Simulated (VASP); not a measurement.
# Ga16SiAs16 (a cell with a defect) in VASP: notebook

Ga16SiAs16 (a cell with a defect) is run at these levels: LDA, PBE; tasks: single point.

Everything below comes from runs of VASP 6.6.1. Logs are shortened: lines on timing, memory, paths and dates and some standing lists are left out, and cuts for length are marked.

## 1. The cell of the first run

The cell holds a defect, 33 atoms: a = 9.812 Å, b = 9.812 Å, c = 9.812 Å, α = 109.47°, β = 109.47°, γ = 109.47°.

## 2. Single point, LDA, collinear spin

Input file INCAR:

```
SYSTEM = Ga16SiAs16
  ALGO = Normal
  EDIFF = 1E-6
  ENCUT = 400
  GGA_COMPAT = .FALSE.
  ISIF = 2
  ISMEAR = -1
  ISPIN = 2
  LASPH = .TRUE.
  LCHARG = .TRUE.
  LELF = .TRUE.
  LORBIT = 11
  LREAL = Auto
  LVHAR = .TRUE.
  LWAVE = .FALSE.
  MAGMOM = 0.01 0.01 0.01 0.01 0.01 0.01 0.01 0 0.01 0.01 0 0 0 0.01 0.01 0.01 0.04 0.04 0.04 0.04 0.04 0.04 0.02 0.02 0.02 0.03 0.02 0.01 0.02 0.04 0.04 0.02 0
  NBANDS = 172
  NELECT = 289.0
  NELM = 200
  NUPDOWN = 1.0
  PREC = Accurate
  SIGMA = 0.01
```

Input file KPOINTS:

```
Automatic mesh
0
Gamma
  1 1 1
  0.25 0.25 0.25
```

Input file POSCAR:

```
Ga16SiAs16
1.0
   -5.6649742041      5.6649742041     -5.6649742041
    5.6649742041      5.6649742041      5.6649742041
    5.6649742041     -5.6649742041     -5.6649742041
Ga As Si
16 16 1
Direct
   -0.0000201972      0.0022151135     -0.0007163970
   -0.0001191779      0.2499311600      0.7512803912
   -0.0010276210      0.5013482589      0.4987650625
   -0.0007602931      0.7497309902      0.2512485052
    0.2473050735     -0.0016321379      0.7473419629
    0.2515747636      0.2491023144      0.4988544565
    0.2499210104      0.5002460799      0.2509486538
    0.2284882939      0.7495249626     -0.0006986069
    0.4995016748     -0.0004777205      0.5004132963
    0.4996196492      0.2494153227      0.2506202207
    0.4998637867      0.4804671762     -0.0000814599
    0.4995501728      0.7500527591      0.7333890470
    0.7699924721      0.0195258330      0.2695915600
    0.7520061682      0.2506490484     -0.0003708886
    0.7474915886      0.4970210430      0.7467398342
    0.7493095536      0.7498758669      0.5006599391
   -0.0008429708     -0.0006019574      0.7505162849
    0.0122507211      0.2627327512      0.5137823756
   -0.0000197448      0.4998140000      0.2509439503
   -0.0138240443      0.7500196502      0.0011156028
    0.2501559586      0.0001030920      0.5011567846
    0.2493999057      0.2504843352      0.2509311814
    0.2512398855      0.5017330085      0.0014495024
    0.2512003443      0.7500012799      0.7529248780
    0.4994620190     -0.0019415032      0.2494991916
    0.4995188855      0.2374224275      0.0007889703
    0.4994394056      0.5019872148      0.7530320392
    0.4996247772      0.7500586098      0.4903174927
    0.7476206781     -0.0017324320      0.0011153224
    0.7489235256      0.2494779045      0.7504857212
    0.7495834624      0.5005521743      0.5010260732
    0.7478539844      0.7499132067      0.2499071903
    0.4985705400      0.7502849558      0.0034406036
```

Potentials or basis: VASP PAW LDA potentials, release 64 (Ga_d, As, Si).

Command:

```bash
$ cat potpaw_LDA.64/Ga_d/POTCAR potpaw_LDA.64/As/POTCAR potpaw_LDA.64/Si/POTCAR > POTCAR
$ mpirun -np 1 vasp_std > vasp.out
```

OUTCAR:

```text
SYSTEM = Ga16SiAs16
   EDIFF = 1E-6
   ENCUT = 400
   ISIF = 2
   ISMEAR = -1
   ISPIN = 2
   LASPH = .TRUE.
   LORBIT = 11
   LREAL = Auto
   NELECT = 289.0
   NELM = 200
   NUPDOWN = 1.0
   PREC = Accurate

 ion  position               nearest neighbor table
   1  1.000  0.002  0.999-  17 2.43  20 2.44  22 2.45  29 2.47
   2  1.000  0.250  0.751-  18 2.42  17 2.45  30 2.46  23 2.46
   3  0.999  0.501  0.499-  19 2.43  18 2.44  31 2.45  24 2.47
   4  0.999  0.750  0.251-  20 2.42  19 2.45  21 2.46  32 2.46
   5  0.247  0.998  0.747-  21 2.43  26 2.44  17 2.45  24 2.47
   6  0.252  0.249  0.499-  22 2.43  18 2.45  21 2.45  27 2.47
   7  0.250  0.500  0.251-  28 2.42  22 2.45  19 2.45  23 2.46
   8  0.228  0.750  0.999-  20 2.39  24 2.50  23 2.52  25 2.53  33 2.63
   9  0.500  1.000  0.500-  28 2.42  21 2.45  30 2.45  25 2.46
  10  0.500  0.249  0.251-  26 2.41  31 2.46  22 2.46  25 2.46
  11  0.500  0.480  1.000-  26 2.39  27 2.50  32 2.52  23 2.52  33 2.64
  12  0.500  0.750  0.733-  28 2.39  27 2.50  29 2.51  24 2.51  33 2.65
  13  0.770  0.020  0.270-  18 2.39  29 2.50  32 2.52  25 2.53  33 2.64
  14  0.752  0.251  1.000-  30 2.43  26 2.44  19 2.45  29 2.47
  15  0.747  0.497  0.747-  31 2.43  20 2.44  30 2.45  27 2.47
  16  0.749  0.750  0.501-  28 2.42  31 2.45  17 2.45  32 2.46
  17  0.999  0.999  0.751-   1 2.43   5 2.45  16 2.45   2 2.45
  18  0.012  0.263  0.514-  13 2.39   2 2.42   3 2.44   6 2.45
  19  1.000  0.500  0.251-   3 2.43  14 2.45   7 2.45   4 2.45
  20  0.986  0.750  0.001-   8 2.39   4 2.42   1 2.44  15 2.44
  21  0.250  0.000  0.501-   5 2.43   6 2.45   9 2.45   4 2.46
  22  0.249  0.250  0.251-   6 2.43   7 2.45   1 2.45  10 2.46
  23  0.251  0.502  0.001-   7 2.46   2 2.46   8 2.52  11 2.52  33 2.80
  24  0.251  0.750  0.753-   5 2.47   3 2.47   8 2.50  12 2.51  33 2.82
  25  0.499  0.998  0.249-   9 2.46  10 2.46   8 2.53  13 2.53  33 2.79
  26  0.500  0.237  0.001-  11 2.39  10 2.41   5 2.44  14 2.44
  27  0.499  0.502  0.753-   6 2.47  15 2.47  11 2.50  12 2.50  33 2.83
  28  0.500  0.750  0.490-  12 2.39   9 2.42   7 2.42  16 2.42
  29  0.748  0.998  0.001-  14 2.47   1 2.47  13 2.50  12 2.51  33 2.83
  30  0.749  0.249  0.750-  14 2.43  15 2.45   9 2.45   2 2.46
  31  0.750  0.501  0.501-  15 2.43  16 2.45   3 2.45  10 2.46
  32  0.748  0.750  0.250-  16 2.46   4 2.46  13 2.52  11 2.52  33 2.81
  33  0.499  0.750  0.003-   8 2.63  13 2.64  11 2.64  12 2.65  25 2.79  23 2.80  32 2.81  24 2.82
                            29 2.83  27 2.83

  LATTYP: Found a body centered cubic cell.
 ALAT       =    11.3299484082

  Lattice vectors:

 A1 = (  -5.6649742041,   5.6649742041,  -5.6649742041)
 A2 = (   5.6649742041,   5.6649742041,   5.6649742041)
 A3 = (   5.6649742041,  -5.6649742041,  -5.6649742041)

Analysis of symmetry for initial positions (statically):
=====================================================================
 Subroutine PRICEL returns:
 Original cell was already a primitive cell.

 Routine SETGRP: Setting up the symmetry group for a
 body centered cubic supercell.

 Subroutine GETGRP returns: Found  1 space group operations
 (whereof  1 operations were pure point group operations)
 out of a pool of 48 trial point group operations.

The static configuration has the point symmetry C_1 .

Analysis of symmetry for dynamics (positions and initial velocities):
=====================================================================
 Subroutine PRICEL returns:
 Original cell was already a primitive cell.

 Routine SETGRP: Setting up the symmetry group for a
 body centered cubic supercell.

 Subroutine GETGRP returns: Found  1 space group operations
 (whereof  1 operations were pure point group operations)
 out of a pool of 48 trial point group operations.

The dynamic configuration has the point symmetry C_1 .

Analysis of structural, dynamic, and magnetic symmetry:
=====================================================================
 Subroutine PRICEL returns:
 Original cell was already a primitive cell.

 Routine SETGRP: Setting up the symmetry group for a
 body centered cubic supercell.

 Subroutine GETGRP returns: Found  1 space group operations
 (whereof  1 operations were pure point group operations)
 out of a pool of 48 trial point group operations.

The overall configuration has the point symmetry C_1 .

 Subroutine INISYM returns: Found  1 space group operations
 (whereof  1 operations are pure point group operations),
 and found     1 'primitive' translations

----------------------------------------------------------------------------------------

                                     Primitive cell

  volume of cell :     727.1999

  direct lattice vectors                    reciprocal lattice vectors
[... 121 lines left out ...]
   LSORBIT =      F    spin-orbit coupling
   LASPH  =      T    aspherical Exc in radial PAW
   ENCUT  =  400.0 eV  29.40 Ry    5.42 a.u.  16.00 16.00 16.00*2*pi/ulx,y,z
   NELM   =    200;   NELMIN=  2; NELMDL= -5     # of ELM steps
   EDIFF  = 0.1E-05   stopping-criterion for ELM
   LREAL  =      T    real-space projection
   EDIFFG = 0.1E-04   stopping-criterion for IOM
   NSW    =      0    number of steps for IOM
   IBRION =     -1    ionic relax: 0-MD 1-quasi-New 2-CG
   NFREE  =      0    steps in history (QN), initial steepest desc. (CG)
   ISIF   =      2    stress and relaxation
   ISYM   =      2    0-nonsym 1-usesym 2-fastsym
   POTIM  = 0.5000    time-step for ionic-motion
   TEBEG  =    0.0;   TEEND  =   0.0 temperature during run
   PSTRESS=    0.0 pullay stress
   NELECT =     289.0000    total number of electrons
   NUPDOWN=       1.0000    fix difference up-down
   EMIN   =  10.00;   EMAX   =-10.00  energy-range for DOS
   EFERMI =   0.00;   METHOD = LEGACY
   ISMEAR =    -1;   SIGMA  =   0.01  broadening in eV -4-tet -1-fermi 0-gaus
   EFERMI_NEDOS =   21; number of points for ismear=-14 and -15
   IALGO  =     38    algorithm
   IMIX   =      4    mixing-type and parameters
     AMIX     =   0.40;   BMIX     =  1.00
     AMIX_MAG =   1.60;   BMIX_MAG =  1.00
  volume/ion in A,a.u.               =      22.04       148.71
  Fermi-wavevector in a.u.,A,eV,Ry     =   1.203620  2.274513 19.710786  1.448702
  Thomas-Fermi vector in A             =   2.339369
   LORBIT       =     11    0 simple, 1 ext, 2 COOP (PROOUT), +10 PAW based schemes
   GGA     = CA    functional components
   LHFCALC =     F    Hartree Fock is set to
   AEXX    =    0.0000 exact exchange contribution
   IVDW    =     0    specifies the selected vdW correction
   LEPSILON=     F    determine dielectric tensor
   LRPA    =     F    only Hartree local field effects (RPA)
 spin polarized calculation
  energy-cutoff  :      400.00
  volume of cell :      727.20
 maximum number of plane-waves:     13172
 NGX is ok and might be reduce to    64
   NGX = 31   NGY = 31   NGZ = 31

 number of electron     289.0000042 magnetization       1.0000048

 Free energy of the ion-electron system (eV)
  ---------------------------------------------------
  ext. energy  EPLUGINS =         0.00000000
  ---------------------------------------------------
  free energy    TOTEN  =      -167.08716416 eV

  energy without entropy =     -167.07768095  energy(sigma->0) =     -167.08242256

 E-fermi :   3.4104     XC(G=0):  -9.9243

 val. band max:        3.3878507103   @ k =   0.2500   0.2500   0.2500
 cond. band min:       3.4278121908   @ k =   0.2500   0.2500   0.2500
 fundamental gap:      0.0399614805
 Fermi energy:         3.6774333332

 spin component 1

 k-point     1 :       0.2500    0.2500    0.2500
  band No.  band energies     occupation
      1     -11.1431      1.00000
      2     -11.1256      1.00000
      3     -11.1189      1.00000
      4     -11.1057      1.00000
      5     -11.1027      1.00000
      6     -11.0895      1.00000
[... 148 lines left out ...]
    155       5.9690      0.00000
    156       6.0565      0.00000
 Fermi energy:         3.4104391637

 spin component 2

 k-point     1 :       0.2500    0.2500    0.2500
  band No.  band energies     occupation
      1     -11.1410      1.00000
      2     -11.1232      1.00000
      3     -11.1166      1.00000
      4     -11.1023      1.00000
      5     -11.0998      1.00000
      6     -11.0873      1.00000
[... 148 lines left out ...]
    155       5.9843      0.00000
    156       6.0725      0.00000
 [bands above 156 left out]

------------------------ aborting loop because EDIFF is reached ----------------------------------------

  FORCE on cell =-STRESS in cart. coord.  units (eV):
  Direction    XX          YY          ZZ          XY          YZ          ZX
  --------------------------------------------------------------------------------------
  -------------------------------------------------------------------------------------
  Total      -29.6054397    -29.4616204    -29.3881168     -0.4235338      0.7069112     -0.4814295
  in kB      -65.2271341    -64.9102693    -64.7483252     -0.9331358      1.5574769     -1.0606924
  external PRESSURE =     -64.9619095 kB  Pullay stress =       0.0000000 kB

 VOLUME and BASIS-vectors are now :
 -----------------------------------------------------------------------------
  energy-cutoff  :      400.00
  volume of cell :      727.20
      direct lattice vectors                 reciprocal lattice vectors
    -5.664974204  5.664974204 -5.664974204     0.000000000  0.088261655 -0.088261655
     5.664974204  5.664974204  5.664974204     0.088261655  0.088261655  0.000000000
     5.664974204 -5.664974204 -5.664974204     0.088261655  0.000000000 -0.088261655

 POSITION                                       TOTAL-FORCE (eV/Angst)
 -----------------------------------------------------------------------------------
      0.00860      0.01649    -11.31323        -0.002091     -0.020476     -0.012799
      0.00754      2.82417     -8.50443        -0.003430      0.012466      0.006479
      0.00646      5.67379     -5.64452        -0.001800     -0.008154     -0.019117
      0.00986      8.48456     -2.83678        -0.005468      0.006473      0.007972
      8.48842      2.82303      0.02108         0.007135      0.008254     -0.021069
      2.81199      0.01033     -2.84000         0.021781     -0.010645      0.009217
[... 25 lines left out ...]
      1.42738      7.06909     -1.40405        -0.002341      0.002497     -0.007934
      1.44545      7.05524      1.40646        -0.000505      0.002383     -0.002803
 -----------------------------------------------------------------------------------
    total drift:                                0.039130     -0.041261     -0.023948

  FREE ENERGIE OF THE ION-ELECTRON SYSTEM (eV)
  ---------------------------------------------------
  free  energy   TOTEN  =      -167.0871641634 eV

  energy  without entropy=     -167.0776809483  energy(sigma->0) =     -167.08242256

 total charge

# of ion       s       p       d       tot
------------------------------------------
    1        0.878   0.783   9.991  11.652
    2        0.878   0.782   9.991  11.651
    3        0.878   0.783   9.991  11.652
    4        0.878   0.783   9.991  11.652
    5        0.878   0.784   9.991  11.653
    6        0.878   0.782   9.991  11.651
[... 25 lines left out ...]
   32        1.217   1.551   0.031   2.799
   33        0.974   0.567   0.000   1.541
--------------------------------------------------
tot         34.438  38.179 160.390 233.007

 magnetization (x)

# of ion       s       p       d       tot
------------------------------------------
    1       -0.001   0.011   0.003   0.014
    2       -0.001   0.011   0.003   0.014
    3       -0.001   0.011   0.003   0.014
    4       -0.001   0.011   0.003   0.014
    5       -0.001   0.011   0.003   0.013
    6       -0.001   0.012   0.004   0.015
[... 25 lines left out ...]
   32        0.000   0.015   0.000   0.016
   33       -0.000  -0.002   0.000  -0.002
--------------------------------------------------
tot         -0.005   0.570   0.047   0.613
```

Run time: 12 min. Hardware: 1 thread of Intel Xeon 8259CL, shared host; peak memory 0.54 GiB.

What came out:

```yaml
Free_energy: -167.0872 eV
Largest_force: 0.069 eV/Å
Net_moment: 1.00 μB per cell
Site_moments: Ga +0.01, +0.00, -0.00 (each value once); As +0.04, +0.02, +0.03, +0.01 (each value once); Si -0.00 μB
Valence_electrons_inside_the_program's_atomic_spheres: Ga 11.65, 11.66 (each value once); As 2.81, 2.83, 2.80, 2.85 (each value once); Si 1.54
```

Forces on the atoms (eV/Å):
```
Ga  -0.002 -0.020 -0.013
Ga  -0.003  0.012  0.006
Ga  -0.002 -0.008 -0.019
Ga  -0.005  0.006  0.008
Ga   0.007  0.008 -0.021
Ga   0.022 -0.011  0.009
Ga   0.002  0.009 -0.003
Ga  -0.037  0.039 -0.043
Ga  -0.010 -0.002 -0.005
Ga  -0.008  0.007  0.008
Ga   0.037  0.037  0.039
Ga   0.038 -0.039 -0.042
Ga  -0.033 -0.040  0.042
Ga   0.010 -0.018  0.009
Ga   0.024  0.006 -0.008
Ga   0.002 -0.002  0.003
As  -0.002 -0.002  0.010
As  -0.030 -0.022  0.021
As  -0.001  0.000 -0.001
As  -0.027  0.026 -0.023
As   0.000 -0.004  0.001
As  -0.002  0.005 -0.002
As   0.002 -0.010  0.002
As  -0.005  0.004  0.018
As   0.005 -0.002  0.000
As   0.023  0.023  0.020
As  -0.017  0.004  0.002
As   0.022 -0.022 -0.016
As  -0.002  0.016  0.004
As  -0.006 -0.003 -0.002
As   0.000  0.001  0.006
As  -0.002  0.002 -0.008
Si  -0.001  0.002 -0.003
```

Caveat: the k points lie up to 0.78 Å⁻¹ apart; the cell carries a net charge on a neutralising background, which shifts energy and pressure; the cell is charged against a uniform background, so pressure and absolute levels hang on convention; the total moment is fixed, so each spin has its own Fermi level and the state may be an excited one.

## 3. Single point, PBE, collinear spin

Input file INCAR:

```
SYSTEM = Ga16SiAs16
ALGO = Normal
EDIFF = 1E-6
ENCUT = 400
GGA = PE
GGA_COMPAT = .FALSE.
ISIF = 2
ISMEAR = -1
ISPIN = 2
LASPH = .TRUE.
LCHARG = .FALSE.
LORBIT = 11
LREAL = Auto
LWAVE = .FALSE.
MAGMOM = 0.01 0.01 0.01 0.01 0.01 0.02 0.01 0 0.02 0.02 0 0 0 0.01 0.02 0.01 0.01 0 0.01 0 0.02 0.02 0.01 0.01 0.04 0 0.04 0 0 0.02 0.02 0 0.14
NBANDS = 172
NELECT = 291.0
NELM = 200
NUPDOWN = 1.0
PREC = Accurate
SIGMA = 0.01
```

KPOINTS is that of step 2.

Input file POSCAR:

```
Ga16SiAs16
1.0
   -5.6649742041      5.6649742041     -5.6649742041
    5.6649742041      5.6649742041      5.6649742041
    5.6649742041     -5.6649742041     -5.6649742041
Ga As Si
16 16 1
Direct
   -0.0011728116     -0.0001249247     -0.0024632904
    0.0018223932      0.2493600104      0.7499994251
    0.0025933610      0.5006824356      0.4986820120
   -0.0018658274      0.7482473459      0.2492120201
    0.2493123069     -0.0005143137      0.7506935123
    0.2486977744      0.2427737584      0.4926688511
    0.2493334723      0.5016245208      0.2485833041
    0.2397280634      0.7590439717      0.0092163157
    0.5008488278      0.0067383353      0.5076959331
    0.5001148944      0.2584452995      0.2564898292
    0.5018740062      0.4828222037     -0.0081675942
    0.5007659836      0.7428330540      0.7323766937
    0.7575600854      0.0152298353      0.2640608800
    0.7531760104      0.2507464462      0.0026479692
    0.7505516698      0.4920434381      0.7411614835
    0.7532183142      0.7526280849      0.5005373619
    0.0010830823      0.0006226221      0.7500600234
    0.0098417707      0.2576055984      0.5071209518
    0.0012555537      0.5009470324      0.2499027014
   -0.0129375322      0.7475413795     -0.0030222811
    0.2462043668     -0.0041772690      0.4998584407
    0.2457588555      0.2507212743      0.2456897223
    0.2533702323      0.5027065967     -0.0010799976
    0.2529291731      0.7497784535      0.7527241911
    0.5002856106      0.0106553423      0.2597985280
    0.5010296582      0.2406062571      0.0019815607
    0.5008795073      0.4909534016      0.7399877756
    0.5012097824      0.7524574814      0.4904357579
    0.7473489689     -0.0028908173     -0.0010052642
    0.7551827385      0.2500617177      0.7545997389
    0.7556829994      0.5047613079      0.4992581295
    0.7471959708      0.7501197942      0.2470411093
    0.4936418951      0.7465052166     -0.0035973521
```

Potentials or basis: VASP PAW PBE potentials, release 64 (Ga_d, As, Si).

Command:

```bash
$ cat potpaw_PBE.64/Ga_d/POTCAR potpaw_PBE.64/As/POTCAR potpaw_PBE.64/Si/POTCAR > POTCAR
$ mpirun -np 1 vasp_std > vasp.out
```

It took 14 min on 1 thread of Intel Xeon 8259CL, shared host; peak memory 0.8 GiB.

Results (log left out):

```yaml
Free_energy: -135.9599 eV
Largest_force: 0.035 eV/Å
Net_moment: 1.00 μB per cell
Site_moments: Ga +0.01, +0.02, +0.03 (each value once); As +0.01, +0.00, +0.04, +0.02 (each value once); Si +0.10 μB
Valence_electrons_inside_the_program's_atomic_spheres: Ga 11.67, 11.68, 11.66 (each value once); As 2.84, 2.85, 2.81, 2.83 (each value once); Si 1.58
```

Forces in eV/Å, atoms in the order of the input:
```
Ga   0.018 -0.002  0.012
Ga   0.000  0.016 -0.003
Ga   0.006 -0.002 -0.019
Ga   0.007 -0.005 -0.008
Ga  -0.012 -0.016 -0.011
Ga  -0.030  0.017 -0.004
Ga  -0.010  0.003 -0.008
Ga  -0.009 -0.007  0.026
Ga   0.027  0.006  0.011
Ga   0.017  0.005 -0.007
Ga   0.025 -0.017 -0.015
Ga   0.013  0.007  0.000
Ga  -0.018  0.005 -0.018
Ga   0.002 -0.007  0.012
Ga  -0.001  0.003 -0.019
Ga   0.007 -0.003  0.022
As  -0.001  0.009 -0.006
As   0.017 -0.009  0.013
As  -0.001  0.001  0.011
As  -0.007 -0.001 -0.005
As  -0.007  0.002  0.005
As   0.004  0.000  0.002
As  -0.001  0.008  0.002
As   0.003 -0.001 -0.007
As  -0.010 -0.009 -0.005
As   0.006  0.020  0.007
As  -0.002 -0.016  0.013
As  -0.012 -0.010 -0.005
As  -0.003 -0.004 -0.009
As  -0.005  0.007 -0.001
As  -0.007 -0.002  0.006
As  -0.006  0.002  0.012
Si  -0.009  0.000 -0.003
```

Caveat: the k points lie up to 0.78 Å⁻¹ apart; the cell carries a net charge on a neutralising background, which shifts energy and pressure; the cell is charged against a uniform background, so pressure and absolute levels hang on convention; the total moment is fixed, so each spin has its own Fermi level and the state may be an excited one.
